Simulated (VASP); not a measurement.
# LiFeN (P-6m2) in VASP: settings compared

LiFeN is run at these levels: PBE, BLYP; tasks: single point.

Everything below comes from runs of VASP 6.6.1. Logs are shortened: lines on timing, memory, paths and dates and some standing lists are left out, and cuts for length are marked.

## Step 1: The cell of the first run

It takes space group P-6m2 (No. 187, hexagonal). The conventional cell has a = 2.785 Å, b = 2.785 Å, c = 3.724 Å, α = 90.00°, β = 90.00°, γ = 120.00°. Within 2.5 Å of Li (site symmetry -6m2) lie 2 N at 1.86 Å and 6 Fe at 2.46 Å. Fe (site symmetry -6m2) has 3 N at 1.61 Å within 2.1 Å. N (site symmetry -6m2) has 3 Fe at 1.61 Å and 2 Li at 1.86 Å within 2.1 Å.

## Step 2: Single point, PBE

The input, INCAR:

```
SYSTEM = LiFeN
PREC = Accurate
ENCUT = 750
EDIFF = 1E-6
ISMEAR = 0
SIGMA = 0.1
LREAL = .FALSE.
LASPH = .TRUE.
NELM = 120
ALGO = Normal
ISIF = 2
LWAVE = .FALSE.
LCHARG = .TRUE.
GGA = PE
LELF = .TRUE.
LVHAR = .TRUE.
NELECT = 16.1
ISYM = 0
NBANDS = 15
GGA_COMPAT = .FALSE.
```

The input, KPOINTS:

```
Automatic mesh
0
G
  3 3 2
  0 0 0
```

The input, POSCAR:

```
LiFeN
1.0
    2.7854270789      0.0000000000      0.0000000000
   -1.3927135395      2.4122506107      0.0000000000
    0.0000000000      0.0000000000      3.7239689782
Li Fe N
1 1 1
Direct
    0.3333333333      0.6666666667      0.0000000000
    0.6666666667      0.3333333333      0.5000000000
    0.3333333333      0.6666666667      0.5000000000
```

Potentials or basis: VASP PAW PBE potentials, release 64 (Li_sv, Fe, N).

Started as:

```bash
> cat potpaw_PBE.64/Li_sv/POTCAR potpaw_PBE.64/Fe/POTCAR potpaw_PBE.64/N/POTCAR > POTCAR
> mpirun -np 1 vasp_std > vasp.out
```

OUTCAR:

```text
SYSTEM = LiFeN
   PREC = Accurate
   ENCUT = 750
   EDIFF = 1E-6
   ISMEAR = 0
   LREAL = .FALSE.
   LASPH = .TRUE.
   NELM = 120
   ISIF = 2
   GGA = PE
   NELECT = 16.1
   ISYM = 0

 ion  position               nearest neighbor table
   1  0.333  0.667  0.000-   3 1.86   3 1.86   2 2.46   2 2.46   2 2.46   2 2.46   2 2.46   2 2.46

   2  0.667  0.333  0.500-   3 1.61   3 1.61   3 1.61   1 2.46   1 2.46   1 2.46   1 2.46   1 2.46
                             1 2.46
   3  0.333  0.667  0.500-   2 1.61   2 1.61   2 1.61   1 1.86   1 1.86

IMPORTANT INFORMATION: All symmetrisations will be switched off!
NOSYMM: (Re-)initialisation of all symmetry stuff for point group C_1.

----------------------------------------------------------------------------------------

                                     Primitive cell

  volume of cell :      25.0219

  direct lattice vectors                    reciprocal lattice vectors
     2.785427079  0.000000000  0.000000000     0.359011373  0.207275313  0.000000000
    -1.392713540  2.412250611  0.000000000     0.000000000  0.414550626  0.000000000
     0.000000000  0.000000000  3.723968978     0.000000000  0.000000000  0.268530701

  length of vectors
     2.785427079  2.785427079  3.723968978     0.414550626  0.414550626  0.268530701

  position of ions in fractional coordinates (direct lattice)
     0.333333333  0.666666667  0.000000000
     0.666666667  0.333333333  0.500000000
     0.333333333  0.666666667  0.500000000

  ion indices of the primitive-cell ions
   primitive index   ion index
                 1           1
                 2           2
                 3           3

----------------------------------------------------------------------------------------

 KPOINTS: Automatic mesh

Automatic generation of k-mesh.
 Grid dimensions read from file:
 generate k-points for:    3    3    2

 Generating k-lattice:

  Cartesian coordinates                     Fractional coordinates (reciprocal lattice)
     0.119670458  0.069091771  0.000000000     0.333333333  0.000000000  0.000000000
     0.000000000  0.138183542  0.000000000     0.000000000  0.333333333  0.000000000
     0.000000000  0.000000000  0.134265350     0.000000000  0.000000000  0.500000000

  Length of vectors
     0.138183542  0.138183542  0.134265350

  Shift w.r.t. Gamma in fractional coordinates (k-lattice)
     0.000000000  0.000000000  0.000000000

 Subroutine IBZKPT returns following result:
 ===========================================

 Found     10 irreducible k-points:

 Following reciprocal coordinates:
            Coordinates               Weight
  0.000000  0.000000  0.000000      1.000000
  0.333333 -0.000000  0.000000      2.000000
  0.000000  0.333333  0.000000      2.000000
 -0.333333  0.333333  0.000000      2.000000
  0.333333  0.333333  0.000000      2.000000
  0.000000  0.000000  0.500000      1.000000
  0.333333 -0.000000  0.500000      2.000000
  0.000000  0.333333  0.500000      2.000000
 -0.333333  0.333333  0.500000      2.000000
  0.333333  0.333333  0.500000      2.000000
   k-points           NKPTS =     10   k-points in BZ     NKDIM =     10   number of bands    NBANDS=     15
   number of dos      NEDOS =    301   number of ions     NIONS =      3
   total plane-waves  NPLWV =  28224
   dimension x,y,z NGX =    28 NGY =   28 NGZ =   36
   dimension x,y,z NGXF=    56 NGYF=   56 NGZF=   72
   ions per type =               1   1   1
   NGX,Y,Z   is equivalent  to a cutoff of  16.71, 16.71, 16.07 a.u.
   NGXF,Y,Z  is equivalent  to a cutoff of  33.42, 33.42, 32.14 a.u.
 SYSTEM =  LiFeN
   PREC   = accura    normal or accurate (medium, high low for compatibility)
   ISTART =      0    job   : 0-new  1-cont  2-samecut
   ICHARG =      2    charge: 1-file 2-atom 10-const
   ISPIN  =      1    spin polarized calculation?
   LNONCOLLINEAR =      F non collinear calculations
   LSORBIT =      F    spin-orbit coupling
   LASPH  =      T    aspherical Exc in radial PAW
   ENCUT  =  750.0 eV  55.12 Ry    7.42 a.u.   6.22  6.22  8.32*2*pi/ulx,y,z
   NELM   =    120;   NELMIN=  2; NELMDL= -5     # of ELM steps
   EDIFF  = 0.1E-05   stopping-criterion for ELM
   LREAL  =      F    real-space projection
   EDIFFG = 0.1E-04   stopping-criterion for IOM
   NSW    =      0    number of steps for IOM
   IBRION =     -1    ionic relax: 0-MD 1-quasi-New 2-CG
   NFREE  =      0    steps in history (QN), initial steepest desc. (CG)
   ISIF   =      2    stress and relaxation
   ISYM   =      0    0-nonsym 1-usesym 2-fastsym
   POTIM  = 0.5000    time-step for ionic-motion
   TEBEG  =    0.0;   TEEND  =   0.0 temperature during run
   PSTRESS=    0.0 pullay stress
   NELECT =      16.1000    total number of electrons
   NUPDOWN=      -1.0000    fix difference up-down
   EMIN   =  10.00;   EMAX   =-10.00  energy-range for DOS
   EFERMI =   0.00;   METHOD = LEGACY
   ISMEAR =     0;   SIGMA  =   0.10  broadening in eV -4-tet -1-fermi 0-gaus
   EFERMI_NEDOS =   21; number of points for ismear=-14 and -15
   IALGO  =     38    algorithm
   IMIX   =      4    mixing-type and parameters
     AMIX     =   0.40;   BMIX     =  1.00
     AMIX_MAG =   1.60;   BMIX_MAG =  1.00
  volume/ion in A,a.u.               =       8.34        56.29
  Fermi-wavevector in a.u.,A,eV,Ry     =   1.413329  2.670805 27.177634  1.997500
  Thomas-Fermi vector in A             =   2.534986
   LORBIT       =      0    0 simple, 1 ext, 2 COOP (PROOUT), +10 PAW based schemes
   GGA     = PE    functional components
   LHFCALC =     F    Hartree Fock is set to
   AEXX    =    0.0000 exact exchange contribution
   IVDW    =     0    specifies the selected vdW correction
   LEPSILON=     F    determine dielectric tensor
   LRPA    =     F    only Hartree local field effects (RPA)
 non-spin polarized calculation
 Gauss-broadening in eV      SIGMA  =   0.10
  energy-cutoff  :      750.00
  volume of cell :       25.02
 maximum number of plane-waves:      1181
 NGX is ok and might be reduce to    28

 number of electron      16.0999998 magnetization

 Free energy of the ion-electron system (eV)
  ---------------------------------------------------
  ext. energy  EPLUGINS =         0.00000000
  ---------------------------------------------------
  free energy    TOTEN  =       -15.89787514 eV

  energy without entropy =      -15.87151848  energy(sigma->0) =      -15.88469681

 E-fermi :   7.1777     XC(G=0): -11.8479

 val. band max:        7.0483566164   @ k =   0.3333   0.3333   0.0000
 cond. band min:       7.1899888201   @ k =   0.3333  -0.0000   0.0000
 fundamental gap:      0.1416322038
 Fermi energy:         7.1777150980

 k-point     1 :       0.0000    0.0000    0.0000
  band No.  band energies     occupation
      1     -38.9461      2.00000
      2     -11.8636      2.00000
      3      -2.0089      2.00000
      4      -2.0089      2.00000
      5      -0.0623      2.00000
      6       2.9955      2.00000
      7       5.6665      2.00000
      8       5.6665      2.00000
      9      10.2865      0.00000
     10      12.6320      0.00000
     11      12.6320      0.00000
     12      16.8401      0.00000
     13      18.2328      0.00000
     14      23.0354      0.00000
     15      23.0354      0.00000

 k-point     2 :       0.3333   -0.0000    0.0000
  band No.  band energies     occupation
      1     -38.9157      2.00000
      2     -10.5941      2.00000
      3      -2.2294      2.00000
      4      -0.5848      2.00000
      5      -0.1193      2.00000
      6       3.7501      2.00000
      7       5.3700      2.00000
      8       7.1900      0.86220
      9       7.2834      0.13507
     10       8.7566      0.00000
     11      11.4822      0.00000
     12      15.6794      0.00000
     13      16.1320      0.00000
     14      19.4687      0.00000
     15      20.7057      0.00000

 k-point     3 :       0.0000    0.3333    0.0000
  band No.  band energies     occupation
      1     -38.9157      2.00000
      2     -10.5941      2.00000
      3      -2.2294      2.00000
      4      -0.5848      2.00000
      5      -0.1193      2.00000
      6       3.7501      2.00000
      7       5.3700      2.00000
      8       7.1900      0.86220
      9       7.2834      0.13506
     10       8.7566      0.00000
     11      11.4822      0.00000
     12      15.6794      0.00000
     13      16.1320      0.00000
     14      19.4687      0.00000
     15      20.7057      0.00000

 k-point     4 :      -0.3333    0.3333    0.0000
  band No.  band energies     occupation
      1     -38.9157      2.00000
      2     -10.5941      2.00000
      3      -2.2294      2.00000
      4      -0.5848      2.00000
      5      -0.1193      2.00000
      6       3.7501      2.00000
      7       5.3700      2.00000
      8       7.1900      0.86219
      9       7.2834      0.13507
     10       8.7566      0.00000
     11      11.4822      0.00000
     12      15.6794      0.00000
     13      16.1320      0.00000
     14      19.4687      0.00000
     15      20.7057      0.00000
[... 55 lines left out ...]
 k-point     8 :       0.0000    0.3333    0.5000
  band No.  band energies     occupation
      1     -38.9141      2.00000
      2     -10.7265      2.00000
      3      -2.0341      2.00000
      4      -0.4468      2.00000
      5      -0.0795      2.00000
      6       5.1937      2.00000
      7       5.4433      2.00000
      8       5.8620      2.00000
      9       7.7814      0.00000
     10       8.8787      0.00000
     11       9.1968      0.00000
     12      16.1678      0.00000
     13      16.6759      0.00000
     14      19.0954      0.00000
     15      20.7729      0.00000

 k-point     9 :      -0.3333    0.3333    0.5000
  band No.  band energies     occupation
      1     -38.9141      2.00000
      2     -10.7265      2.00000
      3      -2.0341      2.00000
      4      -0.4468      2.00000
      5      -0.0795      2.00000
      6       5.1937      2.00000
      7       5.4433      2.00000
      8       5.8620      2.00000
      9       7.7814      0.00000
     10       8.8787      0.00000
     11       9.1968      0.00000
     12      16.1678      0.00000
     13      16.6758      0.00000
     14      19.0954      0.00000
     15      20.7729      0.00000

 k-point    10 :       0.3333    0.3333    0.5000
  band No.  band energies     occupation
      1     -38.9000      2.00000
      2     -10.1075      2.00000
      3      -0.2073      2.00000
      4      -0.1693      2.00000
      5       0.4548      2.00000
      6       3.3068      2.00000
      7       3.5371      2.00000
      8       6.4799      2.00000
      9       7.0186      1.97555
     10       8.4431      0.00000
     11       9.0768      0.00000
     12      11.4229      0.00000
     13      19.7719      0.00000
     14      20.2906      0.00000
     15      21.5759      0.00000

------------------------ aborting loop because EDIFF is reached ----------------------------------------

  FORCE on cell =-STRESS in cart. coord.  units (eV):
  Direction    XX          YY          ZZ          XY          YZ          ZX
  --------------------------------------------------------------------------------------
  -------------------------------------------------------------------------------------
  Total       19.4072979     19.4072874      7.0004734     -0.0000045      0.0000098      0.0000036
  in kB     1242.6687620   1242.6680925    448.2473358     -0.0002871      0.0006254      0.0002310
  external PRESSURE =     977.8613968 kB  Pullay stress =       0.0000000 kB

 VOLUME and BASIS-vectors are now :
 -----------------------------------------------------------------------------
  energy-cutoff  :      750.00
  volume of cell :       25.02
      direct lattice vectors                 reciprocal lattice vectors
     2.785427079  0.000000000  0.000000000     0.359011373  0.207275313  0.000000000
    -1.392713540  2.412250611  0.000000000     0.000000000  0.414550626  0.000000000
     0.000000000  0.000000000  3.723968978     0.000000000  0.000000000  0.268530701

 POSITION                                       TOTAL-FORCE (eV/Angst)
 -----------------------------------------------------------------------------------
     -0.00000      1.60817      0.00000        -0.000009     -0.000004     -0.000000
      1.39271      0.80408      1.86198         0.000008     -0.000002     -0.000006
     -0.00000      1.60817      1.86198         0.000002      0.000007      0.000007
 -----------------------------------------------------------------------------------
    total drift:                                0.000006     -0.000015      0.000004

  FREE ENERGIE OF THE ION-ELECTRON SYSTEM (eV)
  ---------------------------------------------------
  free  energy   TOTEN  =       -15.8978751362 eV

  energy  without entropy=      -15.8715184804  energy(sigma->0) =      -15.88469681
```

It took 7.7 s on 1 thread of Intel Xeon 8481C, shared host; peak memory 0.17 GiB.

Results:

```
Free energy : -15.8979 eV
```

Caveat: the k points lie up to 0.87 Å⁻¹ apart, too coarse for converged energies, forces and pressures; the cell carries a net charge on a neutralising background, which shifts energy and pressure; the cell is charged against a uniform background, so pressure and absolute levels hang on convention; the run has no spin polarisation. Spin polarisation is off, so any magnetic state and its effect on volume and gap are missing.

(Part 1 of 2 ends here.)
